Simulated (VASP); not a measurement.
# SnH2 (P6/mmm) in VASP: relaxation of cell and atoms with PBE

Aim: the relaxation of cell and atoms of SnH2 with PBE.

Everything below comes from runs of VASP 6.6.1. Logs are shortened: lines on timing, memory, paths and dates and some standing lists are left out, and cuts for length are marked.

**1. The cell of the first run**

Symmetry: P6/mmm, No. 191, hexagonal system. Conventional cell: a = 3.582 Å, b = 3.582 Å, c = 3.570 Å, α = 90.00°, β = 90.00°, γ = 120.00°. Within 3.6 Å of Sn (site symmetry 6/mmm) lie 12 H at 2.73 Å and 8 Sn at 3.57 to 3.58 Å. H (site symmetry -6m2) has 3 H at 2.07 Å and 6 Sn at 2.73 Å within 2.8 Å.

The cell was generated, and may not be a known phase.

**2. Relaxation of cell and atoms, PBE**

File INCAR:

```
PREC     = Accurate       # precision mode
ENCUT    = 500            # plane-wave cutoff, eV
EDIFF    = 1E-7           # SCF threshold, eV
ISMEAR   = 0              # smearing method
SIGMA    = 0.15           # smearing width, eV
LREAL    = F              # projectors in reciprocal space
LASPH    = T              # aspherical terms in the spheres
NELM     = 120            # most SCF steps
ALGO     = Normal         # electronic algorithm
ISIF     = 3              # what is computed and relaxed
LWAVE    = F              # write WAVECAR
LCHARG   = F              # write CHGCAR
GGA      = PE             # functional
IBRION   = 2              # ionic algorithm
NSW      = 36             # ionic steps
EDIFFG   = -0.08          # ionic threshold
GGA_COMPAT= F            
NELMIN   = 4
```

File KPOINTS:

```
regular mesh
0
Gamma
  5 5 4
```

File POSCAR:

```
SnH2
1.0
    3.5820448700      0.0000000000      0.0000000000
   -1.7910224400      3.1021418600      0.0000000000
    0.0000000000      0.0000000000      3.5702812500
Sn H
1 2
Direct
    0.0000000000      0.0000000000      0.0000000000
    0.3333333300      0.6666666700      0.5000000000
    0.6666666700      0.3333333300      0.5000000000
```

Potentials or basis: VASP PAW PBE potentials, release 64 (Sn_d, H).

Run with:

```console
$ cat potpaw_PBE.64/Sn_d/POTCAR potpaw_PBE.64/H/POTCAR > POTCAR
$ mpirun -np 1 vasp_std > vasp.out
```

OUTCAR:

```text
PREC = Accurate
   ENCUT = 500
   EDIFF = 1E-7
   ISMEAR = 0
   LREAL = F
   LASPH = T
   NELM = 120
   ISIF = 3
   GGA = PE
   IBRION = 2
   NSW = 36
   EDIFFG = -0.08
   NELMIN = 4

 ion  position               nearest neighbor table
   1  0.000  0.000  0.000-
   2  0.333  0.667  0.500-
   3  0.667  0.333  0.500-

  LATTYP: Found a hexagonal cell.
 ALAT       =     3.5820448700
 C/A-ratio  =     0.9967159485

  Lattice vectors:

 A1 = (   3.5820448700,   0.0000000000,   0.0000000000)
 A2 = (  -1.7910224400,   3.1021418600,   0.0000000000)
 A3 = (   0.0000000000,   0.0000000000,   3.5702812500)

Analysis of symmetry for initial positions (statically):
=====================================================================
 Subroutine PRICEL returns:
 Original cell was already a primitive cell.

 Routine SETGRP: Setting up the symmetry group for a
 hexagonal supercell.

 Subroutine GETGRP returns: Found 24 space group operations
 (whereof 24 operations were pure point group operations)
 out of a pool of 24 trial point group operations.

The static configuration has the point symmetry D_6h.

Analysis of symmetry for dynamics (positions and initial velocities):
=====================================================================
 Subroutine PRICEL returns:
 Original cell was already a primitive cell.

 Routine SETGRP: Setting up the symmetry group for a
 hexagonal supercell.

 Subroutine GETGRP returns: Found 24 space group operations
 (whereof 24 operations were pure point group operations)
 out of a pool of 24 trial point group operations.

The dynamic configuration has the point symmetry D_6h.

 Subroutine INISYM returns: Found 24 space group operations
 (whereof 24 operations are pure point group operations),
 and found     1 'primitive' translations

----------------------------------------------------------------------------------------

                                     Primitive cell

  volume of cell :      39.6730

  direct lattice vectors                    reciprocal lattice vectors
     3.582044870  0.000000000  0.000000000     0.279170149  0.161178961  0.000000000
    -1.791022440  3.102141860  0.000000000     0.000000000  0.322357921  0.000000000
     0.000000000  0.000000000  3.570281250     0.000000000  0.000000000  0.280089979

  length of vectors
     3.582044870  3.582044877  3.570281250     0.322357921  0.322357921  0.280089979

  position of ions in fractional coordinates (direct lattice)
     0.000000000  0.000000000  0.000000000
     0.333333330  0.666666670  0.500000000
     0.666666670  0.333333330  0.500000000

  ion indices of the primitive-cell ions
   primitive index   ion index
                 1           1
                 2           2
                 3           3

----------------------------------------------------------------------------------------

 KPOINTS: regular mesh

Automatic generation of k-mesh.
 Grid dimensions read from file:
 generate k-points for:    5    5    4

 Generating k-lattice:

  Cartesian coordinates                     Fractional coordinates (reciprocal lattice)
     0.055834030  0.032235792  0.000000000     0.200000000  0.000000000  0.000000000
     0.000000000  0.064471584  0.000000000     0.000000000  0.200000000  0.000000000
     0.000000000  0.000000000  0.070022495     0.000000000  0.000000000  0.250000000

  Length of vectors
     0.064471584  0.064471584  0.070022495

  Shift w.r.t. Gamma in fractional coordinates (k-lattice)
     0.000000000  0.000000000  0.000000000

 Subroutine IBZKPT returns following result:
 ===========================================

 Found     15 irreducible k-points:

 Following reciprocal coordinates:
            Coordinates               Weight
  0.000000  0.000000  0.000000      1.000000
  0.200000  0.000000  0.000000      6.000000
  0.400000 -0.000000  0.000000      6.000000
  0.200000  0.200000  0.000000      6.000000
  0.400000  0.200000  0.000000      6.000000
  0.000000  0.000000  0.250000      2.000000
  0.200000  0.000000  0.250000     12.000000
  0.400000 -0.000000  0.250000     12.000000
  0.200000  0.200000  0.250000     12.000000
  0.400000  0.200000  0.250000     12.000000
  0.000000  0.000000  0.500000      1.000000
  0.200000  0.000000  0.500000      6.000000
  0.400000 -0.000000  0.500000      6.000000
  0.200000  0.200000  0.500000      6.000000
  0.400000  0.200000  0.500000      6.000000
   k-points           NKPTS =     15   k-points in BZ     NKDIM =     15   number of bands    NBANDS=     12
   number of dos      NEDOS =    301   number of ions     NIONS =      3
   total plane-waves  NPLWV =  21952
   dimension x,y,z NGX =    28 NGY =   28 NGZ =   28
   dimension x,y,z NGXF=    56 NGYF=   56 NGZF=   56
   ions per type =               1   2
   NGX,Y,Z   is equivalent  to a cutoff of  13.00, 13.00, 13.04 a.u.
   NGXF,Y,Z  is equivalent  to a cutoff of  25.99, 25.99, 26.08 a.u.
 SYSTEM =  unknown system
   PREC   = accura    normal or accurate (medium, high low for compatibility)
   ISTART =      0    job   : 0-new  1-cont  2-samecut
   ICHARG =      2    charge: 1-file 2-atom 10-const
   ISPIN  =      1    spin polarized calculation?
   LNONCOLLINEAR =      F non collinear calculations
   LSORBIT =      F    spin-orbit coupling
   LASPH  =      T    aspherical Exc in radial PAW
   ENCUT  =  500.0 eV  36.75 Ry    6.06 a.u.   6.53  6.53  6.51*2*pi/ulx,y,z
   NELM   =    120;   NELMIN=  4; NELMDL= -5     # of ELM steps
   EDIFF  = 0.1E-06   stopping-criterion for ELM
   LREAL  =      F    real-space projection
   EDIFFG = -.8E-01   stopping-criterion for IOM
   NSW    =     36    number of steps for IOM
   IBRION =      2    ionic relax: 0-MD 1-quasi-New 2-CG
   NFREE  =      1    steps in history (QN), initial steepest desc. (CG)
   ISIF   =      3    stress and relaxation
   ISYM   =      2    0-nonsym 1-usesym 2-fastsym
   POTIM  = 0.5000    time-step for ionic-motion
   TEBEG  =    0.0;   TEEND  =   0.0 temperature during run
   PSTRESS=    0.0 pullay stress
   NELECT =      16.0000    total number of electrons
   NUPDOWN=      -1.0000    fix difference up-down
   EMIN   =  10.00;   EMAX   =-10.00  energy-range for DOS
   EFERMI =   0.00;   METHOD = LEGACY
   ISMEAR =     0;   SIGMA  =   0.15  broadening in eV -4-tet -1-fermi 0-gaus
   EFERMI_NEDOS =   21; number of points for ismear=-14 and -15
   IALGO  =     38    algorithm
   IMIX   =      4    mixing-type and parameters
     AMIX     =   0.40;   BMIX     =  1.00
     AMIX_MAG =   1.60;   BMIX_MAG =  1.00
  volume/ion in A,a.u.               =      13.22        89.24
  Fermi-wavevector in a.u.,A,eV,Ry     =   1.209529  2.285679 19.904800  1.462962
  Thomas-Fermi vector in A             =   2.345104
   LORBIT       =      0    0 simple, 1 ext, 2 COOP (PROOUT), +10 PAW based schemes
   GGA     = PE    functional components
   LHFCALC =     F    Hartree Fock is set to
   AEXX    =    0.0000 exact exchange contribution
   IVDW    =     0    specifies the selected vdW correction
   LEPSILON=     F    determine dielectric tensor
   LRPA    =     F    only Hartree local field effects (RPA)
 conjugate gradient relaxation of ions
 non-spin polarized calculation
 Gauss-broadening in eV      SIGMA  =   0.15
  energy-cutoff  :      500.00
  volume of cell :       39.67
 maximum number of plane-waves:      1057
 NGX is ok and might be reduce to    28

--------------------------------------- Ionic step        1  -------------------------------------------

 number of electron      16.0000000 magnetization

 Free energy of the ion-electron system (eV)
  ---------------------------------------------------
  ext. energy  EPLUGINS =         0.00000000
  ---------------------------------------------------
  free energy    TOTEN  =        -8.05649376 eV

  energy without entropy =       -8.04522005  energy(sigma->0) =       -8.05085691

 E-fermi :   5.3333     XC(G=0):  -9.7685

 val. band max:        5.3047118291   @ k =   0.4000   0.2000   0.5000
 cond. band min:       5.4593743941   @ k =   0.2000   0.2000   0.5000
 fundamental gap:      0.1546625651
 Fermi energy:         5.3332652401

 k-point     1 :       0.0000    0.0000    0.0000
  band No.  band energies     occupation
      1     -16.6050      2.00000
      2     -16.5598      2.00000
      3     -16.5598      2.00000
      4     -16.4899      2.00000
      5     -16.4899      2.00000
      6      -5.3902      2.00000
      7       4.8701      1.99999
      8       7.2456      0.00000
      9       7.2939      0.00000
     10       9.8521      0.00000
     11       9.8521      0.00000
     12      12.8328      0.00000

 k-point     2 :       0.2000    0.0000    0.0000
  band No.  band energies     occupation
      1     -16.5942      2.00000
      2     -16.5595      2.00000
      3     -16.5332      2.00000
      4     -16.5011      2.00000
      5     -16.4926      2.00000
      6      -4.7617      2.00000
      7       3.9714      2.00000
      8       5.7979      0.00001
      9       7.9141      0.00000
     10       8.2600      0.00000
     11       8.5519      0.00000
     12      14.2928      0.00000
[... 289 lines left out ...]
 POSITION                                       TOTAL-FORCE (eV/Angst)
 -----------------------------------------------------------------------------------
     -0.00000      0.00000      0.00000         0.000000      0.000000      0.000000
     -0.00000      1.95496      1.64124        -0.000000     -0.000000      0.000000
      1.69304      0.97748      1.64124         0.000000     -0.000000      0.000000
 -----------------------------------------------------------------------------------
    total drift:                               -0.000000     -0.000000     -0.000000

  FREE ENERGIE OF THE ION-ELECTRON SYSTEM (eV)
  ---------------------------------------------------
  free  energy   TOTEN  =        -8.2804179725 eV

  energy  without entropy=       -8.2677753360  energy(sigma->0) =       -8.27409665

--------------------------------------- Ionic step        4  -------------------------------------------

 number of electron      15.9999996 magnetization

 Free energy of the ion-electron system (eV)
  ---------------------------------------------------
  ext. energy  EPLUGINS =         0.00000000
  ---------------------------------------------------
  free energy    TOTEN  =        -8.28156853 eV

  energy without entropy =       -8.26954899  energy(sigma->0) =       -8.27555876

 E-fermi :   7.5374     XC(G=0): -10.7162

 val. band max:        7.2288288107   @ k =   0.4000   0.2000   0.5000
 cond. band min:       7.5747801465   @ k =   0.2000   0.0000   0.2500
 fundamental gap:      0.3459513358
 Fermi energy:         7.5374145837

 k-point     1 :       0.0000    0.0000    0.0000
  band No.  band energies     occupation
      1     -14.3872      2.00000
      2     -14.2905      2.00000
      3     -14.2905      2.00000
      4     -14.1499      2.00000
      5     -14.1499      2.00000
      6      -4.8181      2.00000
      7       8.2096      0.00000
      8       9.5016      0.00000
      9      10.3093      0.00000
     10      12.8655      0.00000
     11      12.8655      0.00000
     12      15.8179      0.00000

 k-point     2 :       0.2000    0.0000    0.0000
  band No.  band energies     occupation
      1     -14.3664      2.00000
      2     -14.2943      2.00000
      3     -14.2413      2.00000
      4     -14.1716      2.00000
      5     -14.1550      2.00000
      6      -4.0844      2.00000
      7       6.4129      2.00000
      8       8.2521      0.00000
      9      11.0830      0.00000
     10      11.1309      0.00000
     11      11.1562      0.00000
     12      17.5724      0.00000
[... 215 lines left out ...]
 POSITION                                       TOTAL-FORCE (eV/Angst)
 -----------------------------------------------------------------------------------
      3.36898      0.00000      0.00000         0.000000      0.000000     -0.000000
     -0.00000      1.94508      1.62868         0.000000      0.000000     -0.000000
      1.68449      0.97254      1.62868        -0.000000     -0.000000      0.000000
 -----------------------------------------------------------------------------------
    total drift:                                0.000000     -0.000000     -0.000000

  FREE ENERGIE OF THE ION-ELECTRON SYSTEM (eV)
  ---------------------------------------------------
  free  energy   TOTEN  =        -8.2815685314 eV

  energy  without entropy=       -8.2695489932  energy(sigma->0) =       -8.27555876

 reached required accuracy - stopping structural energy minimisation
```

Run time: 30 s. Hardware: 1 thread of Intel Xeon (Emerald Rapids), shared host; peak memory 0.16 GiB.

What came out:

```
Free energy                           : -8.2816 eV
Relaxed volume                        : 10.67 Å³/atom
Relaxed cell                          : a = 3.369 Å, b = 3.369 Å, c = 3.257 Å, α = 90.00°, β = 90.00°, γ = 120.00°
Space group after relaxing (to 0.1 Å) : P6/mmm (No. 191)
Energy gained by relaxing             : 75.0 meV/atom
Ionic steps                           : 4
Pressure after relaxing               : 0.4 GPa
Band gap on the k mesh                : zero (bands 8 and 9 overlap by 5.19 eV)
```

Step by step:
```csv
step,energy change (eV),largest force (eV/Å),pressure (GPa),volume (Å³)
1,0.0000,0.0000,-7.53,39.67
2,-0.1451,0.0000,-5.13,36.21
3,-0.2239,0.0000,-0.67,32.59
4,-0.2251,0.0000,0.38,32.02
```

Final structure:
```
CELL_PARAMETERS angstrom
3.36898 0.00000 0.00000
-1.68449 2.91762 0.00000
0.00000 0.00000 3.25736
ATOMIC_POSITIONS crystal
Sn 0.00000 0.00000 0.00000
H 0.33333 0.66667 0.50000
H 0.66667 0.33333 0.50000
```

Caveat: the k points lie up to 0.48 Å⁻¹ apart in the final cell, too coarse for converged energies and pressures of a metal; the volume moved by over 15 % at a fixed basis, so the end points are rough; spin-orbit coupling is left out, which moves the levels of the heavy elements.

The gap in the log of VASP goes by the Fermi energy; the results here count the filled bands.